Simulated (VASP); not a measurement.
# TePt (P6_3/mmc) in VASP: a series of runs, part 2 of 2

VASP 6.6.1. Earlier steps stand in the parts before.

**5. Single point, PBEsol+D3(BJ)**

This run uses another cell than the first one, of 18.33 Å³/atom.

The input, INCAR:

```
SYSTEM = TePt
ALGO = Normal
EDIFF = 1E-6
ENCUT = 500
GGA = PS
GGA_COMPAT = .False.
ISIF = 2
ISMEAR = 1
IVDW = 12
LASPH = .True.
LCHARG = .False.
LREAL = .False.
LWAVE = .False.
NBANDS = 24
NELM = 120
PREC = Accurate
SIGMA = 0.2
```

The input, KPOINTS:

```
k-points
0
Gamma
  7 7 4
  0 0 0
```

The input, POSCAR:

```
TePt
1.0
    3.9983126646      0.0000000000      0.0000000000
   -1.9991563323      3.4626399168      0.0000000000
    0.0000000000      0.0000000000      5.2967187476
Te Pt
2 2
Direct
    0.3333333333      0.6666666667      0.2500000000
    0.6666666667      0.3333333333      0.7500000000
    0.0000000000      0.0000000000      0.0000000000
    0.0000000000      0.0000000000      0.5000000000
```

Potentials or basis: VASP PAW PBE potentials, release 64 (Te, Pt).

Run with:

```sh
cat potpaw_PBE.64/Te/POTCAR potpaw_PBE.64/Pt/POTCAR > POTCAR
mpirun -np 1 vasp_std > vasp.out
```

OUTCAR:

```text
SYSTEM = TePt
   EDIFF = 1E-6
   ENCUT = 500
   GGA = PS
   ISIF = 2
   ISMEAR = 1
   IVDW = 12
   LASPH = .True.
   LREAL = .False.
   NELM = 120
   PREC = Accurate
 IVDW          = 12

 ion  position               nearest neighbor table
   1  0.333  0.667  0.250-   3 2.66   4 2.66   3 2.66   4 2.66   3 2.66   4 2.66   2 3.51   2 3.51
                             2 3.51   2 3.51   2 3.51   2 3.51
   2  0.667  0.333  0.750-   3 2.66   4 2.66   3 2.66   4 2.66   3 2.66   4 2.66   1 3.51   1 3.51
                             1 3.51   1 3.51   1 3.51   1 3.51
   3  0.000  0.000  0.000-   4 2.65   4 2.65   1 2.66   2 2.66   2 2.66   1 2.66   2 2.66   1 2.66

   4  0.000  0.000  0.500-   3 2.65   3 2.65   1 2.66   2 2.66   2 2.66   1 2.66   2 2.66   1 2.66

  LATTYP: Found a hexagonal cell.
 ALAT       =     3.9983126646
 C/A-ratio  =     1.3247385064

  Lattice vectors:

 A1 = (   3.9983126646,   0.0000000000,   0.0000000000)
 A2 = (  -1.9991563323,   3.4626399168,   0.0000000000)
 A3 = (   0.0000000000,   0.0000000000,   5.2967187476)

Analysis of symmetry for initial positions (statically):
[... 177 lines left out ...]
  energy without entropy =      -20.82778275  energy(sigma->0) =      -20.83208659

 E-fermi :  12.1978     XC(G=0): -12.1625

 val. band max:       12.1254318578   @ k =   0.1429   0.1429   0.2500
 cond. band min:      12.2378367552   @ k =   0.2857   0.1429   0.2500
 fundamental gap:      0.1124048975
 Fermi energy:        12.1978082929

 k-point     1 :       0.0000    0.0000    0.0000
  band No.  band energies     occupation
      1      -3.3792      2.00000
      2       0.3269      2.00000
      3       3.5011      2.00000
      4       4.7112      2.00000
      5       4.7112      2.00000
      6       5.2956      2.00000
[... 637 lines left out ...]
     23      20.3129      0.00000
     24      20.3129      0.00000

------------------------ aborting loop because EDIFF is reached ----------------------------------------

 Edisp (eV)   -2.74291

 E8    (eV) :    -1.8688

  FORCE on cell =-STRESS in cart. coord.  units (eV):
  Direction    XX          YY          ZZ          XY          YZ          ZX
  --------------------------------------------------------------------------------------
  -------------------------------------------------------------------------------------
  Total      11.46886    11.46885    11.49921     0.00000     0.00000     0.00000
  in kB     250.57612   250.57606   251.23929     0.00000     0.00000     0.00000
  external pressure =      250.80 kB  Pullay stress =        0.00 kB

 VOLUME and BASIS-vectors are now :
 -----------------------------------------------------------------------------
  energy-cutoff  :      500.00
  volume of cell :       73.33
      direct lattice vectors                 reciprocal lattice vectors
     3.998312665  0.000000000  0.000000000     0.250105503  0.144398497  0.000000000
    -1.999156332  3.462639917  0.000000000     0.000000000  0.288796994  0.000000000
     0.000000000  0.000000000  5.296718748     0.000000000  0.000000000  0.188796130

 POSITION                                       TOTAL-FORCE (eV/Angst)
 -----------------------------------------------------------------------------------
     -0.00000      2.30843      1.32418         0.000000      0.000000      0.000000
      1.99916      1.15421      3.97254        -0.000000      0.000000      0.000000
      0.00000      0.00000      0.00000         0.000000      0.000000      0.000000
      0.00000      0.00000      2.64836         0.000000      0.000000      0.000000
 -----------------------------------------------------------------------------------
    total drift:                               -0.000000      0.000000     -0.000000

  FREE ENERGIE OF THE ION-ELECTRON SYSTEM (eV)
  ---------------------------------------------------
  free  energy   TOTEN  =       -23.5771503878 eV

  energy  without entropy=      -23.5706946221  energy(sigma->0) =      -23.57499847
```

stdout:

```text
POSCAR found type information on POSCAR TePt
 POSCAR found :  2 types and       4 ions
 scaLAPACK will be used
 -----------------------------------------------------------------------------
|                                                                             |
|                                                                             |
|     You enforced a specific xc type in the INCAR file but a different       |
|     I HOPE YOU KNOW WHAT YOU ARE DOING!                                     |
|                                                                             |
 -----------------------------------------------------------------------------

 LDA part: xc-table for (Slater+PW92), standard interpolation
 POSCAR, INCAR and KPOINTS ok, starting setup
 FFT: planning ... GRIDC
 FFT: planning ... GRID_SOFT
 FFT: planning ... GRID
 WAVECAR not read
 entering main loop
```

Wall time 45 s (1 thread of Intel Xeon 8481C, shared host); peak memory 0.2 GiB.

Results:

```yaml
Free_energy: -23.5772 eV
Pressure: 25.1 GPa
Band_gap_on_the_k_mesh: zero (bands 16 and 17 overlap by 1.44 eV)
Dispersion_energy_per_atom: -0.686 eV
```

Caveat: three body term missing; the cell stands under pressure; the PAW data sets were made with another functional, which shifts forces and pressure a little; spin-orbit coupling is left out, which moves the levels of the heavy elements.

**6. The runs side by side**

| cell | gap on the mesh (eV) | pressure (GPa) |
| --- | --- | --- |
| a = 4.147, b = 4.147, c = 5.494 Å, angles 90.0, 90.0, 120.0°, 4 atoms | none | 1.8 |
| a = 4.037, b = 4.037, c = 5.347 Å, angles 90.0, 90.0, 120.0°, 4 atoms | none | 17.9 |
| a = 4.074, b = 4.074, c = 5.397 Å, angles 90.0, 90.0, 120.0°, 4 atoms | none | 11.7 |
| a = 3.998, b = 3.998, c = 5.297 Å, angles 90.0, 90.0, 120.0°, 4 atoms | none | 25.1 |

Alike in all rows: task single point; level PBEsol+D3(BJ); potentials or basis VASP PAW PBE potentials, release 64 (Te, Pt); no spin polarisation; k mesh 7 × 7 × 4; cutoff (eV) 500; smearing methfessel-paxton 0.2 eV.

Caveats: three body term missing; the PAW data sets were made with another functional, which shifts forces and pressure a little; spin-orbit coupling is left out, which moves the levels of the heavy elements; the cell stands under pressure (at least some runs).

Total energies depend on the potentials used, so only differences within one code and one set of settings carry meaning.

The gap in the log of VASP goes by the Fermi energy; the results here count the filled bands.